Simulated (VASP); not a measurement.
Set up this calculation in VASP 6.6.1, as the native input.

* Task: single point
* Functional: PBE
* Potentials or basis: VASP PAW PBE potentials, release 64 (Mn_pv)
* Cutoff: 500 eV
* k mesh: 14 × 14 × 10
* Occupations: fermi-dirac, width 0.1 eV
* Spin: no spin polarisation
* Dipole correction: no
* Further INCAR settings: ALGO = Normal; EDIFF = 1e-06; NBANDS = 20; ISYM = 0

The structure of Mn lies in POSCAR:

```
Mn
1.0
   -1.6695741103      1.3724380769      1.2239555768
    1.3724380769     -1.6695741103      1.2239555768
    3.0937622839      3.0937622839     -1.7681607662
Mn
2
Direct
    0.9583538680      0.0416461320      0.0000000000
    0.7916461320      0.2083538680      0.5000000000
```

This isn't the form of Mn at room conditions, which is a 58-atom cubic cell.

One way to write it, as run:

INCAR

```
SYSTEM = Mn
PREC = Accurate
ENCUT = 500
EDIFF = 1E-6
ISMEAR = -1
SIGMA = 0.1
LREAL = .False.
LASPH = .True.
NELM = 120
ALGO = Normal
ISIF = 2
LWAVE = .False.
LCHARG = .True.
GGA = PE
LELF = .True.
LVHAR = .True.
ISYM = 0
NBANDS = 20
GGA_COMPAT = .False.
```

KPOINTS

```
regular mesh
0
Gamma
  14 14 10
  0 0 0
```

Potentials or basis: VASP PAW PBE potentials, release 64 (Mn_pv).

Command:

```bash
$ cat potpaw_PBE.64/Mn_pv/POTCAR > POTCAR
$ mpirun -np 1 vasp_std > vasp.out
```

Results of the run:

The pressure is -0.2 GPa. The band gap on the k mesh is zero (bands 13 and 14 overlap by 2.17 eV).

Caveat: the run has no spin polarisation.

Wall time 4.2 min on 1 thread of Oxide Virtual Turin-like Processor, with other jobs on the host, peak memory 0.37 GiB.
